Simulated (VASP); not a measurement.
# ZrO2 (Fm-3m) in VASP: a series of runs

Runs on ZrO2. Level: r2SCAN. Tasks: single point.

Everything below comes from runs of VASP 6.6.1. Logs are shortened: lines on timing, memory, paths and dates and some standing lists are left out, and cuts for length are marked.

### Step 1. The cell of the first run

The structure is cubic, space group Fm-3m (No. 225). Conventional cell: a = 4.986 Å, b = 4.986 Å, c = 4.986 Å, α = 90.00°, β = 90.00°, γ = 90.00°. Zr (site symmetry m-3m) has 8 O at 2.16 Å within 2.9 Å. Within 2.9 Å of O (site symmetry -43m) lie 4 Zr at 2.16 Å and 6 O at 2.49 Å.

### Step 2. Single point, r2SCAN (10.33 Å³/atom)

Input file POSCAR:

```
ZrO2
1.0
    0.0000000000      2.4927661140      2.4927661140
    2.4927661140      0.0000000000      2.4927661140
    2.4927661140      2.4927661140      0.0000000000
Zr O
1 2
Direct
    0.0000000000      0.0000000000      0.0000000000
    0.2500000000      0.2500000000      0.2500000000
    0.7500000000      0.7500000000      0.7500000000
```

Input file INCAR.step1:

```
PREC = Accurate
ENCUT = 660
ISMEAR = 0
SIGMA = 0.01
LREAL = False
LASPH = True
NELM = 120
NBANDS = 19
GGA = PE
ALGO = Normal
EDIFF = 1E-5
LWAVE = True
LCHARG = False
GGA_COMPAT = False
```

Input file INCAR.step2:

```
PREC = Accurate
ENCUT = 660
EDIFF = 1E-6
ISMEAR = 0
SIGMA = 0.01
LREAL = False
LASPH = True
NELM = 120
ALGO = Normal
ISIF = 2
LWAVE = False
LCHARG = False
METAGGA = R2SCAN
LMIXTAU = True
NBANDS = 19
ISTART = 1
GGA_COMPAT = False
```

Input file KPOINTS:

```
regular mesh
0
Gamma
  8 8 8
```

Potentials or basis: VASP PAW PBE potentials, release 64 (Zr_sv, O).

Command:

```sh
> cat potpaw_PBE.64/Zr_sv/POTCAR potpaw_PBE.64/O/POTCAR > POTCAR
> cp INCAR.step1 INCAR
> mpirun -np 1 vasp_std > vasp.out
> cp INCAR.step2 INCAR
> mpirun -np 1 vasp_std > vasp.out
```

OUTCAR:

```text
PREC = Accurate
   ENCUT = 660
   EDIFF = 1E-6
   ISMEAR = 0
   LREAL = False
   LASPH = True
   NELM = 120
   ISIF = 2
   METAGGA = R2SCAN
   ISTART = 1

 ion  position               nearest neighbor table
   1  0.000  0.000  0.000-   3 2.16   3 2.16   3 2.16   2 2.16   3 2.16   2 2.16   2 2.16   2 2.16

   2  0.250  0.250  0.250-   1 2.16   1 2.16   1 2.16   1 2.16
   3  0.750  0.750  0.750-   1 2.16   1 2.16   1 2.16   1 2.16

  LATTYP: Found a face centered cubic cell.
 ALAT       =     4.9855322280

  Lattice vectors:

 A1 = (   0.0000000000,   2.4927661140,   2.4927661140)
 A2 = (   2.4927661140,   0.0000000000,   2.4927661140)
 A3 = (   2.4927661140,   2.4927661140,   0.0000000000)

Analysis of symmetry for initial positions (statically):
=====================================================================
 Subroutine PRICEL returns:
 Original cell was already a primitive cell.

 Routine SETGRP: Setting up the symmetry group for a
 face centered cubic supercell.

 Subroutine GETGRP returns: Found 48 space group operations
 (whereof 48 operations were pure point group operations)
 out of a pool of 48 trial point group operations.

The static configuration has the point symmetry O_h .

Analysis of symmetry for dynamics (positions and initial velocities):
=====================================================================
 Subroutine PRICEL returns:
 Original cell was already a primitive cell.

 Routine SETGRP: Setting up the symmetry group for a
 face centered cubic supercell.

 Subroutine GETGRP returns: Found 48 space group operations
 (whereof 48 operations were pure point group operations)
 out of a pool of 48 trial point group operations.

The dynamic configuration has the point symmetry O_h .

 Subroutine INISYM returns: Found 48 space group operations
 (whereof 48 operations are pure point group operations),
 and found     1 'primitive' translations

----------------------------------------------------------------------------------------

                                     Primitive cell

  volume of cell :      30.9795

  direct lattice vectors                    reciprocal lattice vectors
     0.000000000  2.492766114  2.492766114    -0.200580390  0.200580390  0.200580390
[... 79 lines left out ...]
   PREC   = accura    normal or accurate (medium, high low for compatibility)
   ISTART =      1    job   : 0-new  1-cont  2-samecut
   ICHARG =      0    charge: 1-file 2-atom 10-const
   ISPIN  =      1    spin polarized calculation?
   LNONCOLLINEAR =      F non collinear calculations
   LSORBIT =      F    spin-orbit coupling
   LASPH  =      T    aspherical Exc in radial PAW
   ENCUT  =  660.0 eV  48.51 Ry    6.96 a.u.   7.38  7.38  7.38*2*pi/ulx,y,z
   NELM   =    120;   NELMIN=  2; NELMDL=  0     # of ELM steps
   EDIFF  = 0.1E-05   stopping-criterion for ELM
   LREAL  =      F    real-space projection
   EDIFFG = 0.1E-04   stopping-criterion for IOM
   NSW    =      0    number of steps for IOM
   IBRION =     -1    ionic relax: 0-MD 1-quasi-New 2-CG
   NFREE  =      0    steps in history (QN), initial steepest desc. (CG)
   ISIF   =      2    stress and relaxation
   ISYM   =      2    0-nonsym 1-usesym 2-fastsym
   POTIM  = 0.5000    time-step for ionic-motion
   TEBEG  =    0.0;   TEEND  =   0.0 temperature during run
   PSTRESS=    0.0 pullay stress
   NELECT =      24.0000    total number of electrons
   NUPDOWN=      -1.0000    fix difference up-down
   EMIN   =  10.00;   EMAX   =-10.00  energy-range for DOS
   EFERMI =   0.00;   METHOD = LEGACY
   ISMEAR =     0;   SIGMA  =   0.01  broadening in eV -4-tet -1-fermi 0-gaus
   EFERMI_NEDOS =   21; number of points for ismear=-14 and -15
   IALGO  =     38    algorithm
   IMIX   =      4    mixing-type and parameters
     AMIX     =   0.40;   BMIX     =  1.00
     AMIX_MAG =   1.60;   BMIX_MAG =  1.00
  volume/ion in A,a.u.               =      10.33        69.69
  Fermi-wavevector in a.u.,A,eV,Ry     =   1.503559  2.841314 30.758537  2.260689
  Thomas-Fermi vector in A             =   2.614653
   LORBIT       =      0    0 simple, 1 ext, 2 COOP (PROOUT), +10 PAW based schemes
   METAGGA = R2SCAN    functional components
   LHFCALC =     F    Hartree Fock is set to
   AEXX    =    0.0000 exact exchange contribution
   IVDW    =     0    specifies the selected vdW correction
   LEPSILON=     F    determine dielectric tensor
   LRPA    =     F    only Hartree local field effects (RPA)
 non-spin polarized calculation
 Gauss-broadening in eV      SIGMA  =   0.01
  energy-cutoff  :      660.00
  volume of cell :       30.98
 maximum number of plane-waves:      1243
 NGX is ok and might be reduce to    30
   NGX = 15   NGY = 15   NGZ = 15

 number of electron      24.0000002 magnetization

 Free energy of the ion-electron system (eV)
  ---------------------------------------------------
  ext. energy  EPLUGINS =         0.00000000
  ---------------------------------------------------
  free energy    TOTEN  =       -45.75280405 eV

  energy without entropy =      -45.75280405  energy(sigma->0) =      -45.75280405

 E-fermi :   7.7425     XC(G=0): -12.8981

 val. band max:        7.6291157551   @ k =   0.5000   0.5000   0.0000
 cond. band min:      11.6890313814   @ k =   0.0000   0.0000   0.0000
 fundamental gap:      4.0599156263
 Fermi energy:         7.7424524319

 k-point     1 :       0.0000    0.0000    0.0000
  band No.  band energies     occupation
      1     -41.6484      2.00000
      2     -18.7474      2.00000
      3     -18.7474      2.00000
      4     -18.7474      2.00000
      5     -11.8648      2.00000
      6      -9.1087      2.00000
[... 505 lines left out ...]
      6      -9.5742      2.00000
[... 11 lines left out ...]
     18      19.2688      0.00000
     19      24.3379      0.00000

 [... further k-points ...]
[... 5 lines left out ...]
  --------------------------------------------------------------------------------------
  -------------------------------------------------------------------------------------
  Total        3.5164724      3.5164724      3.5164724     -0.0000000      0.0000000     -0.0000000
  in kB      181.8625170    181.8625170    181.8625170     -0.0000000      0.0000000     -0.0000000
  external PRESSURE =     181.8625170 kB  Pullay stress =       0.0000000 kB

 VOLUME and BASIS-vectors are now :
 -----------------------------------------------------------------------------
  energy-cutoff  :      660.00
  volume of cell :       30.98
      direct lattice vectors                 reciprocal lattice vectors
     0.000000000  2.492766114  2.492766114    -0.200580390  0.200580390  0.200580390
     2.492766114  0.000000000  2.492766114     0.200580390 -0.200580390  0.200580390
     2.492766114  2.492766114  0.000000000     0.200580390  0.200580390 -0.200580390

 POSITION                                       TOTAL-FORCE (eV/Angst)
 -----------------------------------------------------------------------------------
      0.00000      0.00000      0.00000         0.000000     -0.000000      0.000000
      1.24638      1.24638      1.24638         0.000000      0.000000      0.000000
      3.73915      3.73915      3.73915        -0.000000     -0.000000     -0.000000
 -----------------------------------------------------------------------------------
    total drift:                                0.000000     -0.000000      0.000000

  FREE ENERGIE OF THE ION-ELECTRON SYSTEM (eV)
  ---------------------------------------------------
  free  energy   TOTEN  =       -45.7528040498 eV

  energy  without entropy=      -45.7528040498  energy(sigma->0) =      -45.75280405
```

OUTCAR.step1:

```text
PREC = Accurate
   ENCUT = 660
   ISMEAR = 0
   LREAL = False
   LASPH = True
[... 754 lines left out ...]
      0.00000      0.00000      0.00000         0.000000      0.000000     -0.000000
      1.24638      1.24638      1.24638         0.000000      0.000000      0.000000
      3.73915      3.73915      3.73915        -0.000000     -0.000000     -0.000000
 -----------------------------------------------------------------------------------
    total drift:                                0.000000     -0.000000      0.000000

  FREE ENERGIE OF THE ION-ELECTRON SYSTEM (eV)
  ---------------------------------------------------
  free  energy   TOTEN  =       -28.4126025939 eV

  energy  without entropy=      -28.4126025939  energy(sigma->0) =      -28.41260259
```

Run time: 44 s. Hardware: 1 thread of Intel Xeon 6975P-C (Granite Rapids), shared host; peak memory 0.18 GiB.

What came out:

| Quantity | Value |
| --- | --- |
| Free energy | -45.7528 eV |
| Pressure | 18.2 GPa |
| Band gap on the k mesh | 4.06 eV (least direct gap 4.52 eV) |

Caveat: the cell stands under pressure; the PAW data sets were made with another functional, which shifts forces and pressure a little. A k mesh can miss the band edges.

### Step 3. Single point, r2SCAN (10.66 Å³/atom)

This run uses another cell than the first one, of 10.66 Å³/atom.

Input file POSCAR:

```
ZrO2
1.0
    0.0000000000      2.5190076858      2.5190076858
    2.5190076858      0.0000000000      2.5190076858
    2.5190076858      2.5190076858      0.0000000000
Zr O
1 2
Direct
    0.0000000000      0.0000000000      0.0000000000
    0.2500000000      0.2500000000      0.2500000000
    0.7500000000      0.7500000000      0.7500000000
```

Input file INCAR.step1:

```
SYSTEM = ZrO2
PREC = Accurate
ENCUT = 660
ISMEAR = 0
SIGMA = 0.01
LREAL = .FALSE.
LASPH = .TRUE.
NELM = 120
NBANDS = 19
GGA = PE
ALGO = Normal
EDIFF = 1E-5
LWAVE = .TRUE.
LCHARG = .FALSE.
GGA_COMPAT = .FALSE.
```

Input file INCAR.step2:

```
SYSTEM = ZrO2
PREC = Accurate
ENCUT = 660
EDIFF = 1E-6
ISMEAR = 0
SIGMA = 0.01
LREAL = .FALSE.
LASPH = .TRUE.
NELM = 120
ALGO = Normal
ISIF = 2
LWAVE = .FALSE.
LCHARG = .FALSE.
METAGGA = R2SCAN
LMIXTAU = .TRUE.
NBANDS = 19
ISTART = 1
GGA_COMPAT = .FALSE.
```

Input file KPOINTS:

```
regular mesh
0
G
  8 8 8
  0 0 0
```

Potentials or basis: VASP PAW PBE potentials, release 64 (Zr_sv, O).

Command:

```sh
> cat potpaw_PBE.64/Zr_sv/POTCAR potpaw_PBE.64/O/POTCAR > POTCAR
> cp INCAR.step1 INCAR
> mpirun -np 1 vasp_std > vasp.out
> cp INCAR.step2 INCAR
> mpirun -np 1 vasp_std > vasp.out
```

It took 48 s on 1 thread of Intel Xeon 6975P-C (Granite Rapids), shared host; peak memory 0.18 GiB.

Results (log left out):

```
Free energy            : -45.8374 eV
Pressure               : 8.4 GPa
Band gap on the k mesh : 3.97 eV (least direct gap 4.39 eV)
```

Levels at points of the mesh, in eV from the valence-band top:
```csv
k point,band 8,band 9,band 10,band 11,band 12,band 13,band 14,band 15,band 16,band 17
"(0.00, 0.00, 0.00)",-5.50,-5.50,-0.56,-0.56,-0.56,3.97,3.97,7.42,10.37,10.37
"(0.50, 0.00, 0.00)",-4.42,-2.65,-2.53,-1.70,-1.70,4.62,4.62,6.92,9.39,9.39
"(0.50, 0.50, 0.00)",-3.27,-3.27,-1.57,-1.57,0.00,4.39,5.43,6.68,8.10,8.10
```

Caveat: the cell stands under pressure; the PAW data sets were made with another functional, which shifts forces and pressure a little. A k mesh can miss the band edges.

### Step 4. Single point, r2SCAN

This run uses another cell than the first one, of 10.99 Å³/atom.

Input file POSCAR:

```
ZrO2
1.0
    0.0000000000      2.5447136213      2.5447136213
    2.5447136213      0.0000000000      2.5447136213
    2.5447136213      2.5447136213      0.0000000000
Zr O
1 2
Direct
    0.0000000000      0.0000000000      0.0000000000
    0.2500000000      0.2500000000      0.2500000000
    0.7500000000      0.7500000000      0.7500000000
```

Input file INCAR.step1:

```
SYSTEM = ZrO2
PREC     = Accurate       ! precision mode
ENCUT    = 660            ! plane-wave cutoff, eV
ISMEAR   = 0              ! smearing method
SIGMA    = 0.01           ! smearing width, eV
LREAL    = .False.        ! projectors in reciprocal space
LASPH    = .True.         ! aspherical terms in the spheres
NELM     = 120            ! most SCF steps
NBANDS   = 19             ! bands
GGA      = PE             ! functional
ALGO     = Normal         ! electronic algorithm
EDIFF    = 1E-5           ! SCF threshold, eV
LWAVE    = .True.         ! write WAVECAR
LCHARG   = .False.        ! write CHGCAR
GGA_COMPAT= .False.
```

Input file INCAR.step2:

```
SYSTEM = ZrO2
PREC     = Accurate       ! precision mode
ENCUT    = 660            ! plane-wave cutoff, eV
EDIFF    = 1E-6           ! SCF threshold, eV
ISMEAR   = 0              ! smearing method
SIGMA    = 0.01           ! smearing width, eV
LREAL    = .False.        ! projectors in reciprocal space
LASPH    = .True.         ! aspherical terms in the spheres
NELM     = 120            ! most SCF steps
ALGO     = Normal         ! electronic algorithm
ISIF     = 2              ! what is computed and relaxed
LWAVE    = .False.        ! write WAVECAR
LCHARG   = .True.         ! write CHGCAR
METAGGA  = R2SCAN         ! meta-GGA
LMIXTAU  = .True.       
LELF     = .True.         ! ELF
LVHAR    = .True.       
NBANDS   = 19             ! bands
ISTART   = 1            
GGA_COMPAT= .False.
```

Input file KPOINTS:

```
Automatic mesh
0
Gamma
  8 8 8
  0 0 0
```

Command:

```sh
> cat potpaw_PBE.64/Zr_sv/POTCAR potpaw_PBE.64/O/POTCAR > POTCAR
> cp INCAR.step1 INCAR
> mpirun -np 1 vasp_std > vasp.out
> cp INCAR.step2 INCAR
> mpirun -np 1 vasp_std > vasp.out
```

Run time: 47 s. Hardware: 1 thread of Intel Xeon 6975P-C (Granite Rapids), shared host; peak memory 0.18 GiB.

It converged, with:

```
Free energy            : -45.8660 eV
Pressure               : 0.0 GPa
Band gap on the k mesh : 3.87 eV (least direct gap 4.28 eV)
```

Levels at points of the mesh, in eV from the valence-band top:
| k point | band 9 | band 10 | band 11 | band 12 | band 13 | band 14 | band 15 | band 16 |
| --- | --- | --- | --- | --- | --- | --- | --- | --- |
| (0.00, 0.00, 0.00) | -5.32 | -0.55 | -0.55 | -0.55 | 3.87 | 3.87 | 7.18 | 9.98 |
| (0.50, 0.00, 0.00) | -2.59 | -2.50 | -1.68 | -1.68 | 4.49 | 4.49 | 6.62 | 9.05 |
| (0.50, 0.50, 0.00) | -3.22 | -1.52 | -1.52 | 0.00 | 4.28 | 5.25 | 6.39 | 7.82 |

Caveat: the PAW data sets were made with another functional, which shifts forces and pressure a little. A k mesh can miss the band edges.

### Step 5. Single point, r2SCAN (11.32 Å³/atom)

This run uses another cell than the first one, of 11.32 Å³/atom.

Input file POSCAR:

```
ZrO2
1.0
    0.0000000000      2.5699104443      2.5699104443
    2.5699104443      0.0000000000      2.5699104443
    2.5699104443      2.5699104443      0.0000000000
Zr O
1 2
Direct
    0.0000000000      0.0000000000      0.0000000000
    0.2500000000      0.2500000000      0.2500000000
    0.7500000000      0.7500000000      0.7500000000
```

Input file INCAR.step1:

```
SYSTEM = ZrO2
PREC = Accurate
ENCUT = 660
ISMEAR = 0
SIGMA = 0.01
LREAL = .False.
LASPH = .True.
NELM = 120
NBANDS = 19
GGA = PE
ALGO = Normal
EDIFF = 1E-5
LWAVE = .True.
LCHARG = .False.
GGA_COMPAT = .False.
```

Input file INCAR.step2:

```
SYSTEM = ZrO2
PREC = Accurate
ENCUT = 660
EDIFF = 1E-6
ISMEAR = 0
SIGMA = 0.01
LREAL = .False.
LASPH = .True.
NELM = 120
ALGO = Normal
ISIF = 2
LWAVE = .False.
LCHARG = .True.
METAGGA = R2SCAN
LMIXTAU = .True.
LELF = .True.
LVHAR = .True.
NBANDS = 19
ISTART = 1
GGA_COMPAT = .False.
```

Input file KPOINTS:

```
regular mesh
0
Gamma
  8 8 8
  0 0 0
```

Command:

```sh
> cat potpaw_PBE.64/Zr_sv/POTCAR potpaw_PBE.64/O/POTCAR > POTCAR
> cp INCAR.step1 INCAR
> mpirun -np 1 vasp_std > vasp.out
> cp INCAR.step2 INCAR
> mpirun -np 1 vasp_std > vasp.out
```

Run time: 48 s. Hardware: 1 thread of Intel Xeon 6975P-C (Granite Rapids), shared host; peak memory 0.18 GiB.

Results (log left out):

```
Free energy            : -45.8465 eV
Pressure               : -7.2 GPa
Band gap on the k mesh : 3.78 eV (least direct gap 4.16 eV)
```

Levels at points of the mesh, in eV from the valence-band top:
```tsv
k point	band 8	band 9	band 10	band 11	band 12	band 13	band 14	band 15	band 16	band 17
(0.00, 0.00, 0.00)	-5.15	-5.15	-0.54	-0.54	-0.54	3.78	3.78	6.96	9.61	9.61
(0.50, 0.00, 0.00)	-4.12	-2.53	-2.47	-1.65	-1.65	4.36	4.36	6.35	8.73	8.73
(0.50, 0.50, 0.00)	-3.17	-3.17	-1.48	-1.48	0.00	4.16	5.09	6.11	7.55	7.55
```

Caveat: the cell stands under tension; the PAW data sets were made with another functional, which shifts forces and pressure a little.

### Step 6. Single point, r2SCAN (11.64 Å³/atom)

This run uses another cell than the first one, of 11.64 Å³/atom.

Input file POSCAR:

```
ZrO2
1.0
    0.0000000000      2.5946226376      2.5946226376
    2.5946226376      0.0000000000      2.5946226376
    2.5946226376      2.5946226376      0.0000000000
Zr O
1 2
Direct
    0.0000000000      0.0000000000      0.0000000000
    0.2500000000      0.2500000000      0.2500000000
    0.7500000000      0.7500000000      0.7500000000
```

Input file INCAR.step1:

```
PREC     = Accurate       # precision mode
ENCUT    = 660            # plane-wave cutoff, eV
ISMEAR   = 0              # smearing method
SIGMA    = 0.01           # smearing width, eV
LREAL    = False          # projectors in reciprocal space
LASPH    = True           # aspherical terms in the spheres
NELM     = 120            # most SCF steps
NBANDS   = 19             # bands
GGA      = PE             # functional
ALGO     = Normal         # electronic algorithm
EDIFF    = 1E-5           # SCF threshold, eV
LWAVE    = True           # write WAVECAR
LCHARG   = False          # write CHGCAR
GGA_COMPAT= False
```

Input file INCAR.step2:

```
PREC     = Accurate       # precision mode
ENCUT    = 660            # plane-wave cutoff, eV
EDIFF    = 1E-6           # SCF threshold, eV
ISMEAR   = 0              # smearing method
SIGMA    = 0.01           # smearing width, eV
LREAL    = False          # projectors in reciprocal space
LASPH    = True           # aspherical terms in the spheres
NELM     = 120            # most SCF steps
ALGO     = Normal         # electronic algorithm
ISIF     = 2              # what is computed and relaxed
LWAVE    = False          # write WAVECAR
LCHARG   = False          # write CHGCAR
METAGGA  = R2SCAN         # meta-GGA
LMIXTAU  = True         
NBANDS   = 19             # bands
ISTART   = 1            
GGA_COMPAT= False
```

Input file KPOINTS:

```
regular mesh
0
Gamma
  8 8 8
```

Potentials or basis: VASP PAW PBE potentials, release 64 (Zr_sv, O).

Command:

```sh
> cat potpaw_PBE.64/Zr_sv/POTCAR potpaw_PBE.64/O/POTCAR > POTCAR
> cp INCAR.step1 INCAR
> mpirun -np 1 vasp_std > vasp.out
> cp INCAR.step2 INCAR
> mpirun -np 1 vasp_std > vasp.out
```

Run time: 35 s. Hardware: 1 thread of Intel Xeon 6975P-C (Granite Rapids), shared host; peak memory 0.2 GiB.

It converged, with:

* Free energy: -45.7859 eV
* Pressure: -13.3 GPa
* Band gap on the k mesh: 3.69 eV (least direct gap 4.05 eV)

Levels at points of the mesh, in eV from the valence-band top:
```tsv
k point	band 10	band 11	band 12	band 13	band 14	band 15
(0.00, 0.00, 0.00)	-0.53	-0.53	-0.53	3.69	3.69	6.74
(0.50, 0.00, 0.00)	-2.44	-1.63	-1.63	4.24	4.24	6.09
(0.50, 0.50, 0.00)	-1.44	-1.44	0.00	4.05	4.92	5.86
```

Caveat: the cell stands under tension; the PAW data sets were made with another functional, which shifts forces and pressure a little.

### Step 7. Summary

| cell | gap on the mesh (eV) | pressure (GPa) |
| --- | --- | --- |
| a = 3.525 Å, angles 60.0°, 3 atoms | 4.06 | 18.2 |
| a = 3.562 Å, angles 60.0°, 3 atoms | 3.97 | 8.4 |
| a = 3.599 Å, angles 60.0°, 3 atoms | 3.87 | 0.0 |
| a = 3.634 Å, angles 60.0°, 3 atoms | 3.78 | -7.2 |
| a = 3.669 Å, angles 60.0°, 3 atoms | 3.69 | -13.3 |

Alike in all rows: task single point; level r2SCAN; potentials or basis VASP PAW PBE potentials, release 64 (Zr_sv, O); no spin polarisation; k mesh 8 × 8 × 8; cutoff (eV) 660; smearing gaussian 0.01 eV.

Caveats: the PAW data sets were made with another functional, which shifts forces and pressure a little; the cell stands under pressure (at least some runs); the cell stands under tension (at least some runs).

Absolute energies hang on the potentials; compare differences alone.
